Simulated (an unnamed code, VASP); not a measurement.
# BaTiO3 in VASP and in the unnamed code

POSCAR

```
BaTiO3
1.0
    3.7554880543      0.0000000000      0.0000000000
    0.0000000000      5.3436417224      0.0000000000
    0.0000000000      0.0000000000      5.9203582922
Ba Ti O
2 2 6
Direct
    0.0000000000      0.5000000000      0.5021169973
    0.0000000000      0.0000000000      0.0021169973
    0.5000000000      0.5000000000      0.0121210778
    0.5000000000      0.0000000000      0.5121210778
    0.5000000000      0.7475696854      0.2406937660
    0.5000000000      0.2524303146      0.2406937660
    0.0000000000      0.5000000000      0.9842743930
    0.5000000000      0.2475696854      0.7406937660
    0.5000000000      0.7524303146      0.7406937660
    0.0000000000      0.0000000000      0.4842743930
```

Contents of INCAR.step1:

```
ALGO = Normal ; EDIFF = 1E-4
ENCUT = 520 ; GGA = PE
ISMEAR = 0 ; LASPH = True
LCHARG = False ; LDAU = True
LDAUJ = 0 0 0 ; LDAUL = -1 2 -1
LDAUTYPE = 2 ; LDAUU = 0 4 0
LMAXMIX = 4 ; LREAL = False
LWAVE = True ; NBANDS = 51
NELM = 150 ; PREC = Accurate
SIGMA = 0.02
```

The input INCAR.step2:

```
ALGO = Normal ; EDIFF = 1E-6
ENCUT = 520 ; ISIF = 2
ISMEAR = 0 ; ISTART = 1
LASPH = True ; LCHARG = False
LDAU = True ; LDAUJ = 0 0 0
LDAUL = -1 2 -1 ; LDAUPRINT = 1
LDAUTYPE = 2 ; LDAUU = 0 4 0
LMAXMIX = 4 ; LMIXTAU = True
LREAL = False ; LWAVE = False
METAGGA = R2SCAN ; NBANDS = 51
NELM = 150 ; PREC = Accurate
SIGMA = 0.02
```

The input KPOINTS:

```
k-points
0
Gamma
  6 4 4
```

Input for the unnamed code:

```yaml
crystal:
  lattice:
    - [3.7554880543, 0.0, 0.0]
    - [0.0, 5.3436417224, 0.0]
    - [0.0, 0.0, 5.9203582922]
  atoms:
    - { symbol: Ba, position: [0.0, 0.5, 0.5021169973] }
    - { symbol: Ba, position: [0.0, 0.0, 0.0021169973] }
    - { symbol: Ti, position: [0.5, 0.5, 0.0121210778] }
    - { symbol: Ti, position: [0.5, 0.0, 0.5121210778] }
    - { symbol: O, position: [0.5, 0.7475696854, 0.240693766] }
    - { symbol: O, position: [0.5, 0.2524303146, 0.240693766] }
    - { symbol: O, position: [0.0, 0.5, 0.984274393] }
    - { symbol: O, position: [0.5, 0.2475696854, 0.740693766] }
    - { symbol: O, position: [0.5, 0.7524303146, 0.740693766] }
    - { symbol: O, position: [0.0, 0.0, 0.484274393] }
basis:
  ecutwfc: 500
kpoints:
  mp_grid: { grid: [6, 4, 4] }
  band_path: { path: [VBM, CBM], npoints: 2 }
hamiltonian:
  xc: r2scan
  hubbard: { sites: [{ species: Ti, l: d, u_eff: 4.0 }] }
scf:
  occupations: { method: gaussian, width: 0.02 }
output:
  forces: true
  stress: true
  eigenvalues: true
checkpoint:
  read: start.run
  write: ck
  compress: false
  write_wavefunctions: false
  write_every: 100000
```

Alike in both runs: task single point; functional r2SCAN; k mesh 6 × 4 × 4; occupations gaussian, width 0.02 eV; no spin polarisation; Hubbard terms Ti d U = 4.0 eV.

```csv
,VASP,unnamed code
version,VASP 6.6.1,unnamed code
potentials or method,"VASP PAW PBE potentials, release 64 (Ba_sv, Ti_sv, O)","scalar-relativistic, plane waves, PAW"
plane-wave cutoff (eV),520,500
valence electrons in the cell,80,80
```

```tsv
	VASP	unnamed code	unnamed code less VASP
gap on the k mesh at the Fermi level (eV)	2.67	2.69	+0.017
least direct gap on the mesh (eV)	2.70	2.70	+0.001
pressure (GPa)	24.5	19.2	-5.32
traceless stress, the component that is largest in VASP (GPa)	-19.99	-19.17	+0.828
rms of the force components (eV/Å)	0.193	0.000	-0.1932
```

VASP's potentials were made for PBE, not for r2SCAN. The programs project onto different local orbitals, so the same U acts differently, and such runs can settle in different states. Atom by atom the forces differ by 0.193 eV/Å (rms over components).

Neither program's run includes spin-orbit coupling.

How long it took:

- unnamed code: 89 s of wall time on 1 thread of an Intel Xeon 6975P-C (Granite Rapids), started by `dft run input.yaml --threads 1 --pin off --max-ram 2560MiB --backend cpu --events-out ev --progress --plain --runs-dir out`.

Each time is that of a single run on a shared host, so it is rough. A time includes anything else that the run computed. The unnamed code was a development build. These times show the scale of the cost.
